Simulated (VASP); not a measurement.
Here is a VASP 6.6.1 calculation.

Contents of POSCAR:

```
BN
1.0
    2.5439493101      0.0000000000      0.0000000000
   -1.2719746550      2.2031247285      0.0000000000
    0.0000000000      0.0000000000      4.2078167837
B N
2 2
Direct
    0.6666666667      0.3333333333      0.0002035745
    0.3333333333      0.6666666667      0.5002035745
    0.6666666667      0.3333333333      0.3747964255
    0.3333333333      0.6666666667      0.8747964255
```

File INCAR.step1:

```
ALGO     = Normal         # electronic algorithm
EDIFF    = 1E-8           # SCF threshold, eV
ENCUT    = 500            # plane-wave cutoff, eV
ISMEAR   = 0              # smearing method
LASPH    = True           # aspherical terms in the spheres
LCHARG   = False          # write CHGCAR
LMIXTAU  = True         
LREAL    = False          # projectors in reciprocal space
LWAVE    = True           # write WAVECAR
METAGGA  = R2SCAN         # meta-GGA
NELM     = 100            # most SCF steps
PREC     = Accurate       # precision mode
SIGMA    = 0.01           # smearing width, eV
```

Contents of INCAR.step2:

```
ALGO     = Exact          # electronic algorithm
EDIFF    = 1E-8           # SCF threshold, eV
ENCUT    = 500            # plane-wave cutoff, eV
ISMEAR   = 0              # smearing method
ISTART   = 1            
LASPH    = True           # aspherical terms in the spheres
LCHARG   = False          # write CHGCAR
LMIXTAU  = True         
LOPTICS  = True           # frequency-dependent dielectric function
LREAL    = False          # projectors in reciprocal space
LWAVE    = True           # write WAVECAR
METAGGA  = R2SCAN         # meta-GGA
NBANDS   = 69             # bands
NELM     = 1              # most SCF steps
PREC     = Accurate       # precision mode
SIGMA    = 0.01           # smearing width, eV
```

INCAR.step3

```
ALGO     = EVGW0          # electronic algorithm
EDIFF    = 1E-8           # SCF threshold, eV
ENCUT    = 500            # plane-wave cutoff, eV
ENCUTGW  = 200.0          # cutoff of the response function
ISMEAR   = 0              # smearing method
ISTART   = 1            
LASPH    = True           # aspherical terms in the spheres
LCHARG   = False          # write CHGCAR
LMIXTAU  = True         
LREAL    = False          # projectors in reciprocal space
LWAVE    = False          # write WAVECAR
METAGGA  = R2SCAN         # meta-GGA
NBANDS   = 69             # bands
NBANDSGW = 16           
NELMGW   = 1            
NOMEGA   = 96             # frequency points
OMEGAMAX = 20           
PREC     = Accurate       # precision mode
PRECFOCK = Fast         
SIGMA    = 0.01           # smearing width, eV
```

Contents of KPOINTS:

```
k-points
0
Gamma
  6 6 4
```

Potentials or basis: VASP PAW PBE potentials, release 64 (B_GW, N_GW).

Launch:

```console
$ cat potpaw_PBE.64/B_GW/POTCAR potpaw_PBE.64/N_GW/POTCAR > POTCAR
$ cp INCAR.step1 INCAR
$ mpirun -np 1 vasp_std > vasp.out
$ cp INCAR.step2 INCAR
$ mpirun -np 1 vasp_std > vasp.out
$ cp INCAR.step3 INCAR
$ mpirun -np 1 vasp_std > vasp.out
```

Q: Estimate the quasiparticle gap.

A: 6.87 eV.

Q: What does it give for the least direct quasiparticle gap?

A: 10.49 eV.

Q: What does it give for the least direct gap of the starting levels on the mesh?

A: 9.00 eV.

Q: Estimate the band gap of the starting levels on the mesh.

A: 5.73 eV.

Caveat: the k points lie up to 0.48 Å⁻¹ apart; bands, screening cutoff and mesh are small and nothing is extrapolated, so the quasiparticle values aren't converged.

The VASP run behind this (4 atoms in its input) needed 2.7 min of wall time on one MPI rank of Intel Xeon 6975P-C (Granite Rapids). The host was shared, so the time is rough.
